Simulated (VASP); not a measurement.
**HgTe: single point with BLYP+D3(BJ)**

The system is HgTe.

```xyz
6
Lattice="4.5040 0.0000 0.0000 -2.2520 3.9006 0.0000 0.0000 0.0000 10.4026" Properties=species:S:1:pos:R:3 pbc="T T T"
Hg    1.4952    2.5897    0.0000
Hg    1.5137    0.0000    6.9351
Hg   -0.7568    1.3109    3.4675
Te    1.2383    2.1447    5.2013
Te    2.0275    0.0000    1.7338
Te   -1.0137    1.7558    8.6688
```

```
Program                : VASP 6.6.1
Task                   : single point
Functional             : BLYP
Dispersion             : D3(BJ)
Potentials or basis    : VASP PAW PBE potentials, release 64 (Hg, Te)
Cutoff                 : 500 eV
k mesh                 : 6 × 6 × 2
Occupations            : gaussian, width 0.01 eV
Spin                   : no spin polarisation
Dipole correction      : no
Further INCAR settings : ALGO = Normal; EDIFF = 1e-06; NBANDS = 36
```

The pressure is 0.3 GPa, the largest force is 0.055 eV/Å and the band gap on the k mesh is 0.35 eV, indirect (least direct gap 0.61 eV). The dispersion energy per atom is -0.955 eV.

Forces in eV/Å, atoms in the order of the input:
```
Hg  -0.006 -0.011  0.000
Hg   0.013  0.000  0.000
Hg  -0.006  0.011  0.000
Te   0.027  0.048  0.000
Te  -0.055  0.000  0.000
Te   0.027 -0.048  0.000
```

Levels at points of the mesh, in eV from the valence-band top:
| k point | band 23 | band 24 | band 25 | band 26 | band 27 | band 28 | band 29 | band 30 | band 31 | band 32 |
| --- | --- | --- | --- | --- | --- | --- | --- | --- | --- | --- |
| (0.00, 0.00, 0.00) | -1.10 | -1.10 | -0.28 | -0.12 | -0.12 | 0.50 | 2.25 | 2.25 | 3.48 | 3.48 |
| (0.50, 0.00, 0.00) | -2.33 | -2.13 | -1.40 | -1.00 | -0.81 | 0.35 | 1.41 | 1.63 | 3.11 | 4.45 |
| (0.00, 0.00, 0.50) | -1.10 | -1.10 | -0.14 | -0.14 | 0.00 | 1.35 | 1.35 | 2.43 | 2.87 | 4.14 |
| (0.50, 0.00, 0.50) | -2.46 | -1.92 | -1.92 | -1.02 | -0.84 | 0.80 | 1.15 | 2.62 | 2.96 | 3.90 |

It used 130 s of CPU time on 1 thread of Intel Xeon 6975P-C (shared host).

Caveat: the PAW data sets were made with another functional, which shifts forces and pressure a little; spin-orbit coupling is left out, which moves the levels of the heavy elements. A k mesh can miss the band edges.
